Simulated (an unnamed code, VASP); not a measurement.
# One calculation of BaTl2Sn2, two programs

```
Ba Tl Sn
1.0
     0.00000    5.06313    0.00000
     5.06313    0.00000    0.00000
     2.53157    2.53157   -5.97365
Ba Tl Sn
1 2 2
Cartesian
  0.0000 0.0000 0.0000
  2.5316 5.0631 -2.9868
  5.0631 2.5316 -2.9868
  2.5316 2.5316 -1.4815
  5.0631 5.0631 -4.4922
```

Alike in both runs: task single point; functional HSE06; k mesh 2 × 2 × 2; no spin polarisation.

```csv
,VASP,unnamed code
version,VASP 6.6.1,unnamed code
potentials or method,"VASP PAW PBE potentials, release 64 (Ba_sv, Tl_d, Sn_d), cutoff 400 eV",PAW plane waves
occupations,"fermi-dirac, width 0.1 eV",fermi-dirac
valence electrons in the cell,64,64
```

|  | VASP | unnamed code | unnamed code less VASP |
| --- | --- | --- | --- |
| pressure (GPa) | 5.9 | 5.8 | -0.06 |
| traceless stress, the component that is largest in VASP (GPa) | -5.99 | -6.03 | -0.042 |
| rms of the force components (eV/Å) | 0.322 | 0.325 | +0.0033 |

Atom by atom the forces differ by 0.003 eV/Å (rms over components). The unnamed code's warnings: filled band counts differ across k points, stress exchange threshold loose, stress scf threshold loose.

The k mesh is coarse, so the values compare programs but aren't converged. Spin-orbit coupling is off throughout.
